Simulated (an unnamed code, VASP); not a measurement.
## One calculation of Zn3N4, two programs

INCAR

```
SYSTEM = Zn3N4
  PREC = Accurate
  ENCUT = 600
  EDIFF = 1E-6
  ISMEAR = 0
  SIGMA = 0.1
  LREAL = .False.
  LASPH = .True.
  NELM = 60
  ALGO = Normal
  ISIF = 3
  LWAVE = .False.
  LCHARG = .False.
  GGA = PE
  IBRION = 2
  NSW = 100
  EDIFFG = -0.01
```

The input KPOINTS:

```
regular mesh
0
Gamma
  10 10 10
  0 0 0
```

The input POSCAR:

```
Zn3N4
1.0
    4.2069517991      0.0000000000      0.0000000000
    0.0000000000      4.2069517991      0.0000000000
    0.0000000000      0.0000000000      4.2069517991
Zn N
3 4
Direct
    0.5000000000      0.5000000000      0.0000000000
    0.0000000000      0.5000000000      0.5000000000
    0.5000000000      0.0000000000      0.5000000000
    0.5000000000      0.5000000000      0.5000000000
    0.5000000000      0.0000000000      0.0000000000
    0.0000000000      0.5000000000      0.0000000000
    0.0000000000      0.0000000000      0.5000000000
```

Input for the unnamed code:

```yaml
crystal:
  lattice:
    - [4.2069517991, 0.0, 0.0]
    - [0.0, 4.2069517991, 0.0]
    - [0.0, 0.0, 4.2069517991]
  atoms:
    - { symbol: Zn, position: [0.5, 0.5, 0.0] }
    - { symbol: Zn, position: [0.0, 0.5, 0.5] }
    - { symbol: Zn, position: [0.5, 0.0, 0.5] }
    - { symbol: "N", position: [0.5, 0.5, 0.5] }
    - { symbol: "N", position: [0.5, 0.0, 0.0] }
    - { symbol: "N", position: [0.0, 0.5, 0.0] }
    - { symbol: "N", position: [0.0, 0.0, 0.5] }
basis:
  ecutwfc: 420
kpoints:
  mp_grid: { grid: [10, 10, 10] }
hamiltonian:
  xc: pbe
scf:
  occupations: { method: gaussian, width: 0.1 }
output:
  forces: true
  stress: true
  eigenvalues: true
  write_density: true
  write_potential: true
  elf: true
  volumetric_format: npy
relax:
  adjacent_minimum: "off"
  f_tol: 0.01
  max_steps: 80
  cell: { stress_tol: 0.05 }
```

Change from the starting cell: species swapped into the W3N4 type (Pm-3m, No. 221).

Alike in both runs: task relaxation of cell and atoms; functional PBE; k mesh 10 × 10 × 10; occupations gaussian, width 0.1 eV; no spin polarisation.

|  | VASP | unnamed code |
| --- | --- | --- |
| version | VASP 6.6.1 | unnamed code |
| potentials or method | VASP PAW PBE potentials, release 64 (Zn, N) | scalar-relativistic, plane waves, PAW |
| plane-wave cutoff (eV) | 600 | 420 |
| valence electrons in the cell | 56 | 56 |

The unnamed code gave:

```
gap on the k mesh at the Fermi level, each at its own relaxed structure (eV)  : none
relaxed volume (Å³/atom)                                                      : 10.62
relaxed length of the cell vector where the two differ most in proportion (Å) : 4.205
```

Task: What did VASP give for the same quantities?

Result: gap on the k mesh at the Fermi level, each at its own relaxed structure (eV): none; relaxed volume (Å³/atom): 10.68; relaxed length of the cell vector where the two differ most in proportion (Å): 4.213.

A gap of «none» marks a metal or a gap that the smearing closes.

Run times:

|  | unnamed code | VASP |
| --- | --- | --- |
| wall time | 18 s | not given |
| run on | 1 thread | 1 core |
| processor | Intel Xeon 6975P-C (Granite Rapids) | Intel Xeon Platinum 8559C (Emerald Rapids) |
| launch command | `dft run input.yaml --threads 1 --pin off --max-ram 2048MiB --backend cpu --events-out ev --progress --plain --runs-dir out` | `mpirun -np 1 vasp_std > vasp.out` |

Each time is that of a single run on a shared host, so it is rough. The unnamed code's time covers its whole relaxation, of 4 steps. The unnamed code was a development build.
